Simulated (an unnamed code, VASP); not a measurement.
**One calculation of TlMo3, two programs**

```xyz
4
Lattice="4.0875 0.0000 0.0000 0.0000 4.0875 0.0000 0.0000 0.0000 4.0875" Properties=species:S:1:pos:R:3 pbc="T T T"
Tl    0.0000    0.0000    0.0000
Mo    0.0000    2.0438    2.0438
Mo    2.0438    0.0000    2.0438
Mo    2.0438    2.0438    0.0000
```

Alike in both runs: functional PBE; k mesh 12 × 12 × 12; occupations gaussian, width 0.1 eV; no spin polarisation.

The unnamed code relaxed the structure, and its values are those at the end. VASP's run is a single point on that final structure, the one shown.

```csv
,VASP,unnamed code
version,VASP 6.6.1,unnamed code
potentials or method,"VASP PAW PBE potentials, release 64 (Tl_d, Mo_sv)","scalar-relativistic, plane waves, PAW"
plane-wave cutoff (eV),520,420
valence electrons in the cell,55,55
```

```tsv
	VASP	unnamed code	unnamed code less VASP
gap on the k mesh at the Fermi level (eV)	none	none	-
pressure (GPa)	0.3	0.0	-0.30
```

A gap of «none» marks a metal or a gap that the smearing closes. With one functional, cell and mesh, what is left measures potentials, basis and numerics.

Neither program's run includes spin-orbit coupling.

Run times:

|  | unnamed code | VASP |
| --- | --- | --- |
| wall time | 20 s | not given |
| run on | 1 thread | 1 core |
| processor | Intel Xeon 6975P-C (Granite Rapids) | Intel Xeon 6975P-C (Granite Rapids) |
| launch command | `dft run input.yaml --threads 1 --pin off --max-ram 2560MiB --backend cpu --events-out ev --progress --plain --runs-dir out` | `mpirun -np 1 vasp_std > vasp.out` |

Each run was timed once on a shared host, so it is rough. The unnamed code's time covers its whole relaxation, of 4 steps. The unnamed code was a development build.
